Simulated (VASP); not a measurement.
# SnC30 (a cell with a defect) in VASP: notebook, part 2 of 2

VASP 6.6.1. The steps go on from the part before.

## 5. Single point, PBE

The input, INCAR:

```
SYSTEM = SnC30
ALGO = Normal ; EDIFF = 1E-6
ENCUT = 520 ; GGA = PE
GGA_COMPAT = .FALSE. ; ISIF = 2
ISMEAR = -1 ; LASPH = .TRUE.
LCHARG = .FALSE. ; LREAL = Auto
LWAVE = .FALSE. ; NBANDS = 88
NELECT = 132.0 ; NELM = 120
PREC = Accurate ; SIGMA = 0.01
```

The input, KPOINTS:

```
k-points
0
G
  1 1 1
  0 0 0
```

The input, POSCAR:

```
SnC30
1.0
   -3.5716218665      3.5716218665      3.5716218665
    3.5716218665     -3.5716218665      3.5716218665
    3.5716218665      3.5716218665     -3.5716218665
C Sn
30 1
Direct
    0.0025410257      0.0047941977      0.0027058613
    0.0025406676      0.2542204963      0.7532833092
    0.0018282587      0.5029828280      0.5040933345
    0.0018316119      0.7556137213      0.2514589057
    0.2560288189      0.0063515670      0.7548304885
    0.2512805180      0.2535147021      0.5040786696
    0.2512800206      0.7555972456      0.0019869213
    0.5028840600      0.0339477839      0.5030456337
    0.5039182926      0.2535164766      0.2514642087
    0.5039287430      0.5029606173      0.0019944781
    0.5028827009      0.7545703272      0.7824414056
    0.7546719039      0.0063706736      0.2561903836
    0.7531142165      0.2542188992      0.0027060350
    0.7546651489      0.5077119675      0.7548338861
    0.7822733783      0.7545772169      0.5030507800
    0.0023608143      0.0046211359      0.7531083459
    0.0008137110      0.2525034768      0.4996322954
   -0.0267579918      0.5043010945      0.2527792718
    0.0008132241      0.7511336667      0.0009867912
    0.2515837115      0.0053595474      0.5043658548
    0.2525950500      0.2248893965      0.2527562806
    0.2526002602      0.5042681934     -0.0266072504
    0.2515655002      0.7558818374      0.7538332329
    0.5041997408      0.0053470302      0.2517446854
    0.4994684116      0.2525023772      0.0009890404
    0.5041873048      0.5032519730      0.7538337445
    0.7529459943      0.0046328577      0.0025444765
    0.7529327492      0.2540425656      0.7531058413
    0.7536690857      0.5032613719      0.5043716676
    0.7536677077      0.7558945712      0.2517393046
    0.3777568634      0.6294281566      0.3779176176
```

Potentials or basis: VASP PAW PBE potentials, release 64 (C, Sn_d).

Command:

```console
cat potpaw_PBE.64/C/POTCAR potpaw_PBE.64/Sn_d/POTCAR > POTCAR
mpirun -np 1 vasp_gam > vasp.out
```

OUTCAR:

```text
SYSTEM = SnC30
   EDIFF = 1E-6
   ENCUT = 520
   GGA = PE
   ISIF = 2
   ISMEAR = -1
   LASPH = .TRUE.
   LREAL = Auto
   NELECT = 132.0
   NELM = 120
   PREC = Accurate

 ion  position               nearest neighbor table
   1  0.003  0.005  0.003-  21 1.50  16 1.54  27 1.54  19 1.56
   2  0.003  0.254  0.753-  22 1.50  16 1.54  28 1.54  17 1.56
   3  0.002  0.503  0.504-  18 1.51  29 1.54  17 1.54  23 1.55  31 2.65
   4  0.002  0.756  0.251-  18 1.51  30 1.54  19 1.54  20 1.55  31 2.65
   5  0.256  0.006  0.755-  25 1.52  23 1.54  20 1.54  16 1.56
   6  0.251  0.254  0.504-  21 1.51  20 1.54  17 1.54  26 1.55  31 2.65
   7  0.251  0.756  0.002-  22 1.51  23 1.54  19 1.54  24 1.55  31 2.65
   8  0.503  0.034  0.503-  28 1.50  24 1.51  20 1.51  31 2.12
   9  0.504  0.254  0.251-  21 1.51  24 1.54  25 1.54  29 1.55  31 2.65
  10  0.504  0.503  0.002-  22 1.51  26 1.54  25 1.54  30 1.55  31 2.65
  11  0.503  0.755  0.782-  27 1.50  26 1.51  23 1.51  31 2.12
  12  0.755  0.006  0.256-  17 1.52  24 1.54  30 1.54  27 1.56
  13  0.753  0.254  0.003-  18 1.50  27 1.54  28 1.54  25 1.56
  14  0.755  0.508  0.755-  19 1.52  29 1.54  26 1.54  28 1.56
  15  0.782  0.755  0.503-  16 1.50  30 1.51  29 1.51  31 2.12
  16  0.002  0.005  0.753-  15 1.50   1 1.54   2 1.54   5 1.56
  17  0.001  0.253  0.500-  12 1.52   6 1.54   3 1.54   2 1.56
  18  0.973  0.504  0.253-  13 1.50   4 1.51   3 1.51  31 2.12
  19  0.001  0.751  0.001-  14 1.52   4 1.54   7 1.54   1 1.56
  20  0.252  0.005  0.504-   8 1.51   6 1.54   5 1.54   4 1.55  31 2.65
  21  0.253  0.225  0.253-   1 1.50   9 1.51   6 1.51  31 2.12
  22  0.253  0.504  0.973-   2 1.50  10 1.51   7 1.51  31 2.12
  23  0.252  0.756  0.754-  11 1.51   7 1.54   5 1.54   3 1.55  31 2.65
  24  0.504  0.005  0.252-   8 1.51   9 1.54  12 1.54   7 1.55  31 2.65
  25  0.499  0.253  0.001-   5 1.52  10 1.54   9 1.54  13 1.56
  26  0.504  0.503  0.754-  11 1.51  10 1.54  14 1.54   6 1.55  31 2.65
  27  0.753  0.005  0.003-  11 1.50  13 1.54   1 1.54  12 1.56
  28  0.753  0.254  0.753-   8 1.50  13 1.54   2 1.54  14 1.56
  29  0.754  0.503  0.504-  15 1.51   3 1.54  14 1.54   9 1.55  31 2.65
  30  0.754  0.756  0.252-  15 1.51   4 1.54  12 1.54  10 1.55  31 2.65
  31  0.378  0.629  0.378-  15 2.12  18 2.12  22 2.12   8 2.12  11 2.12  21 2.12   9 2.65   6 2.65
                            29 2.65  26 2.65  30 2.65  24 2.65  10 2.65   3 2.65  23 2.65   7 2.65

  LATTYP: Found a body centered cubic cell.
 ALAT       =     7.1432437330

  Lattice vectors:

 A1 = (  -3.5716218665,   3.5716218665,   3.5716218665)
 A2 = (   3.5716218665,  -3.5716218665,   3.5716218665)
 A3 = (   3.5716218665,   3.5716218665,  -3.5716218665)

Analysis of symmetry for initial positions (statically):
=====================================================================
 Subroutine PRICEL returns:
 Original cell was already a primitive cell.

 Routine SETGRP: Setting up the symmetry group for a
 body centered cubic supercell.

 Subroutine GETGRP returns: Found  1 space group operations
 (whereof  1 operations were pure point group operations)
 out of a pool of 48 trial point group operations.

The static configuration has the point symmetry C_1 .

Analysis of symmetry for dynamics (positions and initial velocities):
=====================================================================
 Subroutine PRICEL returns:
 Original cell was already a primitive cell.

 Routine SETGRP: Setting up the symmetry group for a
[... 120 lines left out ...]
            Coordinates               Weight
  0.000000  0.000000  0.000000      1.000000
   k-points           NKPTS =      1   k-points in BZ     NKDIM =      1   number of bands    NBANDS=     88
   number of dos      NEDOS =    301   number of ions     NIONS =     31
   total plane-waves  NPLWV = 110592
   dimension x,y,z NGX =    48 NGY =   48 NGZ =   48
   dimension x,y,z NGXF=    96 NGYF=   96 NGZF=   96
   ions per type =              30   1
   NGX,Y,Z   is equivalent  to a cutoff of  12.90, 12.90, 12.90 a.u.
   NGXF,Y,Z  is equivalent  to a cutoff of  25.80, 25.80, 25.80 a.u.
 SYSTEM =  SnC30
   PREC   = accura    normal or accurate (medium, high low for compatibility)
   ISTART =      0    job   : 0-new  1-cont  2-samecut
   ICHARG =      2    charge: 1-file 2-atom 10-const
   ISPIN  =      1    spin polarized calculation?
   LNONCOLLINEAR =      F non collinear calculations
   LSORBIT =      F    spin-orbit coupling
   LASPH  =      T    aspherical Exc in radial PAW
   ENCUT  =  520.0 eV  38.22 Ry    6.18 a.u.  11.50 11.50 11.50*2*pi/ulx,y,z
   NELM   =    120;   NELMIN=  2; NELMDL= -5     # of ELM steps
   EDIFF  = 0.1E-05   stopping-criterion for ELM
   LREAL  =      T    real-space projection
   EDIFFG = 0.1E-04   stopping-criterion for IOM
   NSW    =      0    number of steps for IOM
   IBRION =     -1    ionic relax: 0-MD 1-quasi-New 2-CG
   NFREE  =      0    steps in history (QN), initial steepest desc. (CG)
   ISIF   =      2    stress and relaxation
   ISYM   =      2    0-nonsym 1-usesym 2-fastsym
   POTIM  = 0.5000    time-step for ionic-motion
   TEBEG  =    0.0;   TEEND  =   0.0 temperature during run
   PSTRESS=    0.0 pullay stress
   NELECT =     132.0000    total number of electrons
   NUPDOWN=      -1.0000    fix difference up-down
   EMIN   =  10.00;   EMAX   =-10.00  energy-range for DOS
   EFERMI =   0.00;   METHOD = LEGACY
   ISMEAR =    -1;   SIGMA  =   0.01  broadening in eV -4-tet -1-fermi 0-gaus
   EFERMI_NEDOS =   21; number of points for ismear=-14 and -15
   IALGO  =     38    algorithm
   IMIX   =      4    mixing-type and parameters
     AMIX     =   0.40;   BMIX     =  1.00
     AMIX_MAG =   1.60;   BMIX_MAG =  1.00
  volume/ion in A,a.u.               =       5.88        39.67
  Fermi-wavevector in a.u.,A,eV,Ry     =   1.470214  2.778302 29.409406  2.161530
  Thomas-Fermi vector in A             =   2.585498
   LORBIT       =      0    0 simple, 1 ext, 2 COOP (PROOUT), +10 PAW based schemes
   GGA     = PE    functional components
   LHFCALC =     F    Hartree Fock is set to
   AEXX    =    0.0000 exact exchange contribution
   IVDW    =     0    specifies the selected vdW correction
   LEPSILON=     F    determine dielectric tensor
   LRPA    =     F    only Hartree local field effects (RPA)
 non-spin polarized calculation
  energy-cutoff  :      520.00
  volume of cell :      182.25
 maximum number of plane-waves:      2461
 NGX is ok and might be reduce to    48

 number of electron     132.0000002 magnetization

 Free energy of the ion-electron system (eV)
  ---------------------------------------------------
  ext. energy  EPLUGINS =         0.00000000
  ---------------------------------------------------
  free energy    TOTEN  =      -287.75556052 eV

  energy without entropy =     -287.75556052  energy(sigma->0) =     -287.75556052

 E-fermi :   9.9318     XC(G=0): -13.2559

 val. band max:        9.6201127782   @ k =   0.0000   0.0000   0.0000
 cond. band min:      12.5180456767   @ k =   0.0000   0.0000   0.0000
 fundamental gap:      2.8979328985
 Fermi energy:         9.9317983610

 k-point     1 :       0.0000    0.0000    0.0000
  band No.  band energies     occupation
      1     -11.0504      2.00000
      2     -10.8600      2.00000
      3     -10.8600      2.00000
      4     -10.5386      2.00000
      5     -10.5386      2.00000
      6     -10.3618      2.00000
[... 70 lines left out ...]
     77      16.5415      0.00000
     78      17.3646      0.00000
 [bands above 78 left out]

------------------------ aborting loop because EDIFF is reached ----------------------------------------

  FORCE on cell =-STRESS in cart. coord.  units (eV):
  Direction    XX          YY          ZZ          XY          YZ          ZX
  --------------------------------------------------------------------------------------
  -------------------------------------------------------------------------------------
  Total       -2.0419227     -2.1022683     -2.0534058    -10.8857536    -10.8904517    -10.8383807
  in kB      -17.9511992    -18.4817168    -18.0521514    -95.7001617    -95.7414644    -95.2836916
  external PRESSURE =     -18.1616891 kB  Pullay stress =       0.0000000 kB

 VOLUME and BASIS-vectors are now :
 -----------------------------------------------------------------------------
  energy-cutoff  :      520.00
  volume of cell :      182.25
      direct lattice vectors                 reciprocal lattice vectors
    -3.571621867  3.571621867  3.571621867     0.000000000  0.139992423  0.139992423
     3.571621867 -3.571621867  3.571621867     0.139992423  0.000000000  0.139992423
     3.571621867  3.571621867 -3.571621867     0.139992423  0.139992423  0.000000000

 POSITION                                       TOTAL-FORCE (eV/Angst)
 -----------------------------------------------------------------------------------
      0.01771      0.00162      0.01653         0.196799      0.067984      0.195911
      3.58935      1.79154     -1.77339         0.195157      0.191910      0.070774
      3.59037      0.01050      0.00256        -0.295723      0.367040      0.936930
      3.59034     -1.79411      1.80719        -0.297328      0.939749      0.364908
      1.80422      3.58772     -1.75885         0.225604      0.149217      0.147822
      1.80836      1.79240      0.00256         0.368875     -0.297166      0.936783
[... 23 lines left out ...]
      0.90707      0.89116      4.49247         0.292297     -0.363206     -0.941078
      2.24865      0.45090      2.24751        -0.002441      0.001759     -0.002951
 -----------------------------------------------------------------------------------
    total drift:                                0.123938      0.050445      0.113045

  FREE ENERGIE OF THE ION-ELECTRON SYSTEM (eV)
  ---------------------------------------------------
  free  energy   TOTEN  =      -287.7555605237 eV

  energy  without entropy=     -287.7555605237  energy(sigma->0) =     -287.75556052
```

Wall time 50 s (1 thread of Intel Xeon 8481C, shared host); peak memory 0.3 GiB.

Results:

```
Free energy   : -287.7556 eV
Largest force : 1.051 eV/Å
```

Forces in eV/Å, atoms in the order of the input:
```
C    0.197  0.068  0.196
C    0.195  0.192  0.071
C   -0.296  0.367  0.937
C   -0.297  0.940  0.365
C    0.226  0.149  0.148
C    0.369 -0.297  0.937
C    0.363  0.940 -0.294
C   -0.296 -0.051 -0.296
C    0.936 -0.298  0.368
C    0.941  0.364 -0.295
C   -0.294 -0.293 -0.056
C    0.147  0.151  0.221
C    0.074  0.192  0.198
C    0.149  0.226  0.147
C   -0.056 -0.292 -0.294
C   -0.069 -0.194 -0.190
C   -0.149 -0.152 -0.220
C    0.053  0.289  0.286
C   -0.145 -0.225 -0.145
C   -0.937  0.297 -0.370
C    0.291  0.058  0.289
C    0.290  0.289  0.056
C   -0.939 -0.364  0.294
C   -0.368  0.295 -0.936
C   -0.223 -0.152 -0.150
C   -0.366 -0.935  0.301
C   -0.192 -0.195 -0.068
C   -0.192 -0.069 -0.191
C    0.299 -0.937 -0.363
C    0.292 -0.363 -0.941
Sn  -0.002  0.002 -0.003
```

Caveat: the k points lie up to 1.24 Å⁻¹ apart, too coarse for converged energies, forces and pressures; the cell carries a net charge on a neutralising background, which shifts energy and pressure; the cell is charged against a uniform background, so pressure and absolute levels hang on convention; spin-orbit coupling is left out, which moves the levels of the heavy elements.
